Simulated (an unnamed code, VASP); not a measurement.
## Two plane-wave programs on SrGa15As16

```
CELL_PARAMETERS angstrom
-5.74598 -5.74598 5.74598
5.74598 5.74598 5.74598
-5.74598 5.74598 -5.74598
ATOMIC_POSITIONS crystal
Sr 0.25000 0.50000 0.25000
Ga 0.50677 0.50000 0.99730
Ga 0.25000 0.75677 0.99730
Ga 0.75000 0.50000 0.75000
Ga 0.50270 0.75270 0.75947
Ga 0.25000 0.00000 0.75000
Ga 0.99730 0.50000 0.50677
Ga 0.75947 0.75270 0.50270
Ga 0.50270 0.00947 0.50270
Ga 0.25000 0.24730 0.50677
Ga 0.99730 0.75677 0.25000
Ga 0.75000 0.00000 0.25000
Ga 0.50677 0.24730 0.25000
Ga 0.99323 0.99053 0.99323
Ga 0.74053 0.24323 0.99323
Ga 0.99323 0.24323 0.74053
As 0.96154 0.21154 0.96154
As 0.25000 0.24789 0.75439
As 0.99789 0.50000 0.75439
As 0.50211 0.25651 0.50211
As 0.25000 0.50000 0.53846
As 0.00651 0.75211 0.50211
As 0.75439 0.24789 0.25000
As 0.53846 0.50000 0.25000
As 0.25000 0.78846 0.25000
As 0.99789 0.00439 0.25000
As 0.75439 0.50000 0.99789
As 0.50211 0.75211 0.00651
As 0.25000 0.00439 0.99789
As 0.74561 0.74349 0.74561
As 0.49349 0.99561 0.74561
As 0.74561 0.99561 0.49349
```

Alike in both runs: functional PBE; k mesh 3 × 3 × 3; occupations gaussian, width 0.05 eV; no spin polarisation.

The unnamed code relaxed the structure, and its values are those at the end. VASP's run is a single point on that final structure, the one shown.

```csv
,VASP,unnamed code
version,VASP 6.6.1,unnamed code
potentials or method,"VASP PAW PBE potentials, release 64 (Sr_sv, Ga_d, As)","scalar-relativistic, plane waves, PAW"
plane-wave cutoff (eV),400,420
valence electrons in the cell,285,445
```

|  | VASP | unnamed code | unnamed code less VASP |
| --- | --- | --- | --- |
| gap on the k mesh at the Fermi level (eV) | none | none | - |
| rms of the force components (eV/Å) | 0.007 | 0.004 | -0.0022 |

A gap of «none» marks a metal or a gap that the smearing closes. The functional is the same, so the differences come from potentials, cutoffs and numerics. VASP's potentials hold 285 valence electrons a cell and the unnamed code's 445, so a difference there can come from the potentials and not from the codes.

Cost of the runs:

- unnamed code: 99 s of wall time on 8 threads of an Arm Neoverse V1, started by `dft run input.yaml --threads 8 --pin off --max-ram 16384MiB --backend cpu --events-out ev --progress --plain --runs-dir out`.

Each run was timed once on a shared host, so it is rough. The unnamed code's time covers its whole relaxation, of 5 steps. The unnamed code was a development build. These times show the scale of the cost.
